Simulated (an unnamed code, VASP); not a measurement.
SiC in VASP and in the unnamed code

INCAR

```
PREC = Accurate
ENCUT = 520
EDIFF = 1E-6
ISMEAR = 0
SIGMA = 0.01
LREAL = False
LASPH = True
NELM = 100
ALGO = Normal
ISIF = 2
LWAVE = False
LCHARG = False
GGA = CA
IBRION = 2
NSW = 50
EDIFFG = -0.002
```

File KPOINTS:

```
regular mesh
0
Gamma
  8 8 4
```

The input POSCAR:

```
SiC
1.0
    3.0563617626     -0.0076409044     -0.0076409044
   -1.5347980986      2.6507073818     -0.0027967651
   -0.0125397836     -0.0125397836      5.0159134482
Si C
2 2
Direct
    0.3333333333      0.6666666667      0.0045956371
    0.6666666667      0.3333333333      0.5045956371
    0.3333333333      0.6666666667      0.3804043629
    0.6666666667      0.3333333333      0.8804043629
```

Input for the unnamed code:

```yaml
crystal:
  lattice:
    - [3.05636176261, -0.00764090441, -0.00764090441]
    - [-1.53479809863, 2.65070738178, -0.00279676512]
    - [-0.01253978362, -0.01253978362, 5.01591344816]
  atoms:
    - { symbol: Si, position: [0.333333333333, 0.666666666667, 0.00459563708] }
    - { symbol: Si, position: [0.666666666667, 0.333333333333, 0.50459563708] }
    - { symbol: C, position: [0.333333333333, 0.666666666667, 0.38040436292] }
    - { symbol: C, position: [0.666666666667, 0.333333333333, 0.88040436292] }
kpoints:
  mp_grid: { grid: [8, 8, 4] }
scf:
  occupations: { method: fixed }
  convergence: { dr2_threshold: 1.0e-10 }
hamiltonian:
  xc: lda
  pseudopotentials: { kind: all_electron, lapw: { basis_error: 0.0005 } }
output:
  forces: true
  stress: true
  eigenstates:
    kpoints:
      - [0.0, 0.0, 0.0]
      - [-0.666666667, 0.333333333, 0.0]
      - [0.5, -0.5, 0.0]
      - [0.0, 0.5, 0.0]
      - [0.5, 0.0, 0.0]
      - [0.0, 0.0, -0.5]
      - [-0.5, 0.0, -0.5]
      - [-0.5, 0.5, -0.5]
      - [0.0, -0.5, -0.5]
relax:
  f_tol: 0.002
  max_steps: 30
```

Change from the starting cell: equal xy, yz and zx engineering shears of -0.5 %.

Alike in both runs: task relaxation of the atoms; functional LDA; k mesh 8 × 8 × 4; no spin polarisation.

```csv
,VASP,unnamed code
version,VASP 6.6.1,unnamed code
potentials or method,"VASP PAW LDA potentials, release 64 (Si, C), cutoff 520 eV","all-electron LAPW, scalar-relativistic"
occupations,"gaussian, width 0.01 eV",fixed
```

```csv
,VASP,unnamed code,unnamed code less VASP
"gap on the k mesh at the Fermi level, each at its own relaxed structure (eV)",2.34,2.36,+0.015
```

LDA's correlation is that of Perdew and Zunger in VASP and of Perdew and Wang (1992) in the unnamed code. The unnamed code ran all-electron here, and VASP with PAW potentials.

Cost of the runs:

- unnamed code: 137 s of wall time on 2 threads of an Arm Neoverse V1, started by `dft run input.yaml --threads 2 --pin off --max-ram 6144MiB --backend cpu --events-out ev --progress --plain --runs-dir out`.

Each time is that of a single run on a shared host, so it is rough. The unnamed code's time covers its whole relaxation, of 4 steps. The unnamed code was a development build.
